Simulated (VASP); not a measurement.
# Ho2O (C2/m) in VASP: relaxation of cell and atoms with PBE

Aim: the relaxation of cell and atoms of Ho2O with PBE.

All numbers are computed with VASP 6.6.1; they aren't measurements. Logs are shortened: lines on timing, memory, paths and dates and some standing lists are left out, and cuts for length are marked.

## Step 1: The cell of the first run

It takes space group C2/m (No. 12, monoclinic). The conventional cell has a = 6.244 Å, b = 3.828 Å, c = 4.403 Å, α = 90.00°, β = 90.04°, γ = 90.00°. Ho (site symmetry m) has 3 O at 2.32 to 2.58 Å and 3 Ho at 2.78 to 3.00 Å within 3.1 Å. Within 3.1 Å of O (site symmetry 2/m) lie 6 Ho at 2.32 to 2.58 Å.

The cell was generated, and may not be a known phase.

## Step 2: Relaxation of cell and atoms, PBE

INCAR

```
SYSTEM = Ho2O
PREC = Accurate ; ENCUT = 600
EDIFF = 1E-7 ; ISMEAR = 0
SIGMA = 0.2 ; LREAL = .False.
LASPH = .True. ; NELM = 200
ALGO = Normal ; ISIF = 3
LWAVE = .False. ; LCHARG = .False.
GGA = PE ; IBRION = 2
NSW = 36 ; EDIFFG = -0.08
GGA_COMPAT = .False. ; NELMIN = 4
LMAXMIX = 6
```

KPOINTS

```
Automatic mesh
0
Gamma
  6 6 5
  0 0 0
```

POSCAR

```
Ho2O
1.0
    3.1220739700     -1.9138934400      0.0000000000
    3.1220739700      1.9138934400      0.0000000000
   -0.0030747400      0.0000000000      4.4027797900
Ho O
2 1
Direct
    0.6883999700      0.6883999700      0.7121999900
    0.3116000300      0.3116000300      0.2878000100
    0.0000000000      0.0000000000      0.0000000000
```

Potentials or basis: VASP PAW PBE potentials, release 64 (Ho_3, O), 4f in core.

Run with:

```sh
$ cat potpaw_PBE.64/Ho_3/POTCAR potpaw_PBE.64/O/POTCAR > POTCAR
$ mpirun -np 1 vasp_std > vasp.out
```

OUTCAR:

```text
SYSTEM = Ho2O
   PREC = Accurate
   ENCUT = 600
   EDIFF = 1E-7
   ISMEAR = 0
   LREAL = .False.
   LASPH = .True.
   NELM = 200
   ISIF = 3
   GGA = PE
   IBRION = 2
   NSW = 36
   EDIFFG = -0.08
   NELMIN = 4

 ion  position               nearest neighbor table
   1  0.688  0.688  0.712-   3 2.32   3 2.58   3 2.58   2 2.78   2 2.78   2 3.00   2 3.27   2 3.27
                             2 3.46
   2  0.312  0.312  0.288-   3 2.32   3 2.58   3 2.58   1 2.78   1 2.78   1 3.00   1 3.27   1 3.27
                             1 3.46
   3  0.000  0.000  0.000-   1 2.32   2 2.32   1 2.58   1 2.58   2 2.58   2 2.58

  LATTYP: Found a base centered monoclinic cell.
 ALAT       =     6.2441479400
 B/A-ratio  =     0.6130198895
 C/A-ratio  =     0.7051051490
 COS(beta)  =    -0.0006983632

  Lattice vectors:

 A1 = (   3.1220739700,  -1.9138934400,   0.0000000000)
 A2 = (   3.1220739700,   1.9138934400,   0.0000000000)
 A3 = (  -0.0030747400,   0.0000000000,   4.4027797900)

Analysis of symmetry for initial positions (statically):
=====================================================================
 Subroutine PRICEL returns:
 Original cell was already a primitive cell.

 Routine SETGRP: Setting up the symmetry group for a
 base centered monoclinic supercell.

 Subroutine GETGRP returns: Found  4 space group operations
 (whereof  4 operations were pure point group operations)
 out of a pool of  4 trial point group operations.

The static configuration has the point symmetry C_2h.

Analysis of symmetry for dynamics (positions and initial velocities):
=====================================================================
 Subroutine PRICEL returns:
 Original cell was already a primitive cell.

 Routine SETGRP: Setting up the symmetry group for a
 base centered monoclinic supercell.

 Subroutine GETGRP returns: Found  4 space group operations
 (whereof  4 operations were pure point group operations)
 out of a pool of  4 trial point group operations.

The dynamic configuration has the point symmetry C_2h.

 Subroutine INISYM returns: Found  4 space group operations
 (whereof  4 operations are pure point group operations),
 and found     1 'primitive' translations

----------------------------------------------------------------------------------------

                                     Primitive cell

  volume of cell :      52.6160

  direct lattice vectors                    reciprocal lattice vectors
     3.122073970 -1.913893440  0.000000000     0.160149953 -0.261247565  0.000111843
     3.122073970  1.913893440  0.000000000     0.160149953  0.261247565  0.000111843
    -0.003074740  0.000000000  4.402779790     0.000000000  0.000000000  0.227129234

  length of vectors
     3.662012285  3.662012285  4.402780864     0.306428311  0.306428311  0.227129234

  position of ions in fractional coordinates (direct lattice)
     0.688399970  0.688399970  0.712199990
     0.311600030  0.311600030  0.287800010
     0.000000000  0.000000000  0.000000000

  ion indices of the primitive-cell ions
   primitive index   ion index
                 1           1
                 2           2
                 3           3

----------------------------------------------------------------------------------------

 KPOINTS: Automatic mesh

Automatic generation of k-mesh.
 Grid dimensions read from file:
 generate k-points for:    6    6    5

 Generating k-lattice:

  Cartesian coordinates                     Fractional coordinates (reciprocal lattice)
     0.026691659 -0.043541261  0.000018640     0.166666667  0.000000000 -0.000000000
     0.026691659  0.043541261  0.000018640     0.000000000  0.166666667 -0.000000000
     0.000000000  0.000000000  0.045425847     0.000000000  0.000000000  0.200000000

  Length of vectors
     0.051071385  0.051071385  0.045425847

  Shift w.r.t. Gamma in fractional coordinates (k-lattice)
     0.000000000  0.000000000  0.000000000

 Subroutine IBZKPT returns following result:
 ===========================================

 Found     55 irreducible k-points:

 Following reciprocal coordinates:
            Coordinates               Weight
  0.000000  0.000000  0.000000      1.000000
  0.166667  0.000000 -0.000000      4.000000
  0.333333  0.000000 -0.000000      4.000000
  0.500000  0.000000 -0.000000      2.000000
  0.166667  0.166667 -0.000000      2.000000
  0.333333  0.166667 -0.000000      4.000000
[... 16 lines left out ...]
 -0.333333  0.166667  0.200000      4.000000
 -0.166667  0.166667  0.200000      4.000000
 [... further k-points ...]
   k-points           NKPTS =     55   k-points in BZ     NKDIM =     55   number of bands    NBANDS=     16
   number of dos      NEDOS =    301   number of ions     NIONS =      3
   total plane-waves  NPLWV =  32400
   dimension x,y,z NGX =    30 NGY =   30 NGZ =   36
   dimension x,y,z NGXF=    60 NGYF=   60 NGZF=   72
   ions per type =               2   1
   NGX,Y,Z   is equivalent  to a cutoff of  13.62, 13.62, 13.59 a.u.
   NGXF,Y,Z  is equivalent  to a cutoff of  27.24, 27.24, 27.19 a.u.
 SYSTEM =  Ho2O
   PREC   = accura    normal or accurate (medium, high low for compatibility)
   ISTART =      0    job   : 0-new  1-cont  2-samecut
   ICHARG =      2    charge: 1-file 2-atom 10-const
   ISPIN  =      1    spin polarized calculation?
   LNONCOLLINEAR =      F non collinear calculations
   LSORBIT =      F    spin-orbit coupling
   LASPH  =      T    aspherical Exc in radial PAW
   ENCUT  =  600.0 eV  44.10 Ry    6.64 a.u.   7.31  7.31  8.79*2*pi/ulx,y,z
   NELM   =    200;   NELMIN=  4; NELMDL= -5     # of ELM steps
   EDIFF  = 0.1E-06   stopping-criterion for ELM
   LREAL  =      F    real-space projection
   EDIFFG = -.8E-01   stopping-criterion for IOM
   NSW    =     36    number of steps for IOM
   IBRION =      2    ionic relax: 0-MD 1-quasi-New 2-CG
   NFREE  =      1    steps in history (QN), initial steepest desc. (CG)
   ISIF   =      3    stress and relaxation
   ISYM   =      2    0-nonsym 1-usesym 2-fastsym
   POTIM  = 0.5000    time-step for ionic-motion
   TEBEG  =    0.0;   TEEND  =   0.0 temperature during run
   PSTRESS=    0.0 pullay stress
   NELECT =      24.0000    total number of electrons
   NUPDOWN=      -1.0000    fix difference up-down
   EMIN   =  10.00;   EMAX   =-10.00  energy-range for DOS
   EFERMI =   0.00;   METHOD = LEGACY
   ISMEAR =     0;   SIGMA  =   0.20  broadening in eV -4-tet -1-fermi 0-gaus
   EFERMI_NEDOS =   21; number of points for ismear=-14 and -15
   IALGO  =     38    algorithm
   IMIX   =      4    mixing-type and parameters
     AMIX     =   0.40;   BMIX     =  1.00
     AMIX_MAG =   1.60;   BMIX_MAG =  1.00
  volume/ion in A,a.u.               =      17.54       118.36
  Fermi-wavevector in a.u.,A,eV,Ry     =   1.260199  2.381432 21.607448  1.588103
  Thomas-Fermi vector in A             =   2.393721
   LORBIT       =      0    0 simple, 1 ext, 2 COOP (PROOUT), +10 PAW based schemes
   GGA     = PE    functional components
   LHFCALC =     F    Hartree Fock is set to
   AEXX    =    0.0000 exact exchange contribution
   IVDW    =     0    specifies the selected vdW correction
   LEPSILON=     F    determine dielectric tensor
   LRPA    =     F    only Hartree local field effects (RPA)
 conjugate gradient relaxation of ions
 non-spin polarized calculation
 Gauss-broadening in eV      SIGMA  =   0.20
  energy-cutoff  :      600.00
  volume of cell :       52.62
 maximum number of plane-waves:      1775
 NGX is ok and might be reduce to    30
   NGX = 15   NGY = 15   NGZ = 17

--------------------------------------- Ionic step        1  -------------------------------------------

 number of electron      23.9999999 magnetization

 Free energy of the ion-electron system (eV)
  ---------------------------------------------------
  ext. energy  EPLUGINS =         0.00000000
  ---------------------------------------------------
  free energy    TOTEN  =       -16.65486161 eV

  energy without entropy =      -16.59578278  energy(sigma->0) =      -16.62532219

------------------------ aborting loop because EDIFF is reached ----------------------------------------

  FORCE on cell =-STRESS in cart. coord.  units (eV):
  Direction    XX          YY          ZZ          XY          YZ          ZX
  --------------------------------------------------------------------------------------
  -------------------------------------------------------------------------------------
  Total       -0.7294264      1.2951276      9.8094198      0.0000000      0.0000000      0.0703879
  in kB      -22.2113106     39.4371258    298.7005362      0.0000000      0.0000000      2.1433390
  external PRESSURE =     105.3087838 kB  Pullay stress =       0.0000000 kB
[... 92 lines left out ...]
  FREE ENERGIE OF THE ION-ELECTRON SYSTEM (eV)
  ---------------------------------------------------
  free  energy   TOTEN  =       -19.0381296797 eV

  energy  without entropy=      -18.9750530785  energy(sigma->0) =      -19.00659138

[... ionic steps 4 to 14 ...]

--------------------------------------- Ionic step       15  -------------------------------------------

 number of electron      24.0000007 magnetization

------------------------ aborting loop because EDIFF is reached ----------------------------------------

  FORCE on cell =-STRESS in cart. coord.  units (eV):
  Direction    XX          YY          ZZ          XY          YZ          ZX
  --------------------------------------------------------------------------------------
  -------------------------------------------------------------------------------------
  Total        0.2185398      0.0089300     -0.0024880      0.0000000      0.0000000      0.0342233
  in kB        5.8339497      0.2383885     -0.0664171      0.0000000      0.0000000      0.9135943
  external PRESSURE =       2.0019737 kB  Pullay stress =       0.0000000 kB
[... 59 lines left out ...]
  energy  without entropy=      -19.3500596750  energy(sigma->0) =      -19.38308968

--------------------------------------- Ionic step       17  -------------------------------------------

 number of electron      24.0000008 magnetization

 Free energy of the ion-electron system (eV)
  ---------------------------------------------------
  ext. energy  EPLUGINS =         0.00000000
  ---------------------------------------------------
  free energy    TOTEN  =       -19.41779692 eV

  energy without entropy =      -19.35160969  energy(sigma->0) =      -19.38470331

 E-fermi :   4.1076     XC(G=0): -10.6738

 val. band max:        4.1016011135   @ k =   0.5000   0.5000  -0.0000
 cond. band min:       4.1174409550   @ k =  -0.1667  -0.0000   0.2000
 fundamental gap:      0.0158398415
 Fermi energy:         4.1075534356

 k-point     1 :       0.0000    0.0000    0.0000
  band No.  band energies     occupation
      1     -20.5105      2.00000
      2     -19.5489      2.00000
      3     -19.5365      2.00000
      4     -19.4455      2.00000
      5     -19.4427      2.00000
      6     -19.4407      2.00000
[... 8 lines left out ...]
     15       6.4309      0.00000
     16       7.2569      0.00000
[... 420 lines left out ...]
  band No.  band energies     occupation
      1     -20.3419      2.00000
      2     -19.9158      2.00000
      3     -19.7995      2.00000
      4     -19.6414      2.00000
      5     -19.5506      2.00000
      6     -19.5074      2.00000
[... 8 lines left out ...]
     15       6.8955      0.00000
     16       7.8523      0.00000

 [... further k-points ...]

------------------------ aborting loop because EDIFF is reached ----------------------------------------

  FORCE on cell =-STRESS in cart. coord.  units (eV):
  Direction    XX          YY          ZZ          XY          YZ          ZX
  --------------------------------------------------------------------------------------
  -------------------------------------------------------------------------------------
  Total        0.1741131      0.1362513      0.0519270      0.0000000      0.0000000      0.0223281
  in kB        4.6544459      3.6423132      1.3881285      0.0000000      0.0000000      0.5968820
  external PRESSURE =       3.2282959 kB  Pullay stress =       0.0000000 kB
[... 18 lines left out ...]
  FREE ENERGIE OF THE ION-ELECTRON SYSTEM (eV)
  ---------------------------------------------------
  free  energy   TOTEN  =       -19.4177969243 eV

  energy  without entropy=      -19.3516096865  energy(sigma->0) =      -19.38470331

 reached required accuracy - stopping structural energy minimisation
```

It took 15 min on 1 thread of Intel Xeon Platinum 8259CL at 2.50GHz (Skylake/Cascade Lake), shared host; peak memory 0.23 GiB.

Results:

```
Free energy                           : -19.4178 eV
Relaxed volume                        : 19.98 Å³/atom
Relaxed cell                          : a = 3.501 Å, b = 3.501 Å, c = 5.636 Å, α = 89.70°, β = 89.70°, γ = 60.19°
Space group after relaxing (to 0.1 Å) : P-3m1 (No. 164)
Energy gained by relaxing             : 921.0 meV/atom
Ionic steps                           : 17
Pressure after relaxing               : 0.3 GPa
Largest force after relaxing          : 0.052 eV/Å
Band gap on the k mesh                : zero (bands 12 and 13 overlap by 0.79 eV)
```

Forces in eV/Å, atoms in the order of the input:
```
Ho  -0.051  0.000  0.004
Ho   0.051  0.000 -0.004
O    0.000  0.000  0.000
```

Stress tensor (GPa, compression positive):
```
0.47 0.00 0.06
0.00 0.36 0.00
0.06 0.00 0.14
```

Step by step:
| step | energy change (eV) | largest force (eV/Å) | pressure (GPa) | volume (Å³) |
| --- | --- | --- | --- | --- |
| 1 | 0.0000 | 4.9359 | 10.53 | 52.62 |
| 2 | -2.3508 | 0.3139 | 0.22 | 61.46 |
| 3 | -2.3833 | 0.5597 | -0.72 | 62.52 |
| 4 | -2.3475 | 1.1849 | -1.96 | 64.66 |
| 5 | -2.3831 | 0.8070 | -1.24 | 63.29 |
| 6 | -2.6646 | 0.5097 | -1.97 | 62.63 |
| 7 | -2.7187 | 0.3915 | -1.82 | 62.10 |
| 8 | -2.7207 | 0.3757 | -1.74 | 62.00 |
| 9 | -2.7412 | 0.3217 | 1.34 | 59.66 |
| 10 | -2.7414 | 0.3274 | 1.04 | 59.86 |
| 11 | -2.7525 | 0.0946 | 0.11 | 60.09 |
| 12 | -2.7526 | 0.0954 | 0.04 | 60.11 |
| 13 | -2.7556 | 0.1015 | -0.09 | 60.19 |
| 14 | -2.7581 | 0.1104 | -0.30 | 60.32 |
| 15 | -2.7605 | 0.0880 | 0.20 | 60.02 |
| 16 | -2.7613 | 0.0734 | 0.58 | 59.77 |
| 17 | -2.7629 | 0.0515 | 0.32 | 59.93 |

Final structure:
```
Ho O
1.0
     3.02866   -1.75548    0.01310
     3.02866    1.75548    0.01310
     0.01011    0.00000    5.63639
Ho O
2 1
Cartesian
  4.0639 0.0000 4.3200
  2.0036 0.0000 1.3426
  6.0573 0.0000 0.0262
```

Caveat: a cell axis changed by over 15 % at a fixed basis, so the end point is rough; spin-orbit coupling is left out, which moves the levels of the heavy elements; the 4f electrons are frozen in the core, so they carry no moment and show no levels; the run has no spin polarisation; the relaxation stopped at a loose force limit of 0.08 eV/Å, so its end isn't a converged minimum.
